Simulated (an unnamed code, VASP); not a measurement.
**One calculation of Sr2CdPtC6N6, two programs**

```
CELL_PARAMETERS angstrom
0.00000 5.77706 5.77706
5.77706 0.00000 5.77706
5.77706 5.77706 0.00000
ATOMIC_POSITIONS crystal
Sr 0.25000 0.25000 0.25000
Sr 0.75000 0.75000 0.75000
Cd 0.00000 0.00000 0.00000
Pt 0.50000 0.50000 0.50000
C 0.79185 0.20815 0.20815
C 0.20815 0.79185 0.20815
C 0.20815 0.20815 0.79185
C 0.20815 0.79185 0.79185
C 0.79185 0.20815 0.79185
C 0.79185 0.79185 0.20815
N 0.69029 0.30971 0.30971
N 0.30971 0.69029 0.30971
N 0.30971 0.30971 0.69029
N 0.30971 0.69029 0.69029
N 0.69029 0.30971 0.69029
N 0.69029 0.69029 0.30971
```

Alike in both runs: functional PBE; k mesh 4 × 4 × 4; occupations gaussian, width 0.1 eV; collinear spin.

The unnamed code relaxed the structure, and its values are those at the end. VASP's run is a single point on that final structure, the one shown.

|  | VASP | unnamed code |
| --- | --- | --- |
| version | VASP 6.6.1 | unnamed code |
| potentials or method | VASP PAW PBE potentials, release 64 (Sr_sv, Cd, Pt, C, N) | scalar-relativistic, plane waves, PAW |
| plane-wave cutoff (eV) | 520 | 420 |
| valence electrons in the cell | 96 | 112 |

The unnamed code gave:

```
gap on the k mesh at the Fermi level (eV)                     : none
pressure (GPa)                                                : 0.0
rms of the force components (eV/Å)                            : 0.001
net moment per atom (μB)                                      : 0.13
size of the moment on the site where the two differ most (μB) : 1.21
```

Q: What did VASP give for the same quantities?

A: gap on the k mesh at the Fermi level (eV): none; pressure (GPa): 0.3; rms of the force components (eV/Å): 0.186; net moment per atom (μB): 0.13; size of the moment on the site where the two differ most (μB): 1.35.

Site moments also hang on the region over which each program counts them. A gap of «none» marks a metal or a gap that the smearing closes. One of these differences is far larger than is usual between the two programs; its cause wasn't traced. With one functional, cell and mesh, what is left measures potentials, basis and numerics. VASP's potentials hold 96 valence electrons a cell and the unnamed code's 112, so a difference there can come from the potentials and not from the codes.

Spin-orbit coupling is off throughout. Noted on VASP's run: the standard files for N, O and F lose accuracy on very short bonds.

How long it took:

- unnamed code: 11 min of wall time on 1 thread of an Intel Xeon at 2.5 GHz (Skylake/Cascade Lake), started by `dft run input.yaml --threads 1 --pin off --max-ram 2560MiB --backend cpu --events-out ev --progress --plain --runs-dir out`.

Each run was timed once on a shared host, so it is rough. The unnamed code's time covers its whole relaxation, of 11 steps. The unnamed code was a development build. These times show the scale of the cost.
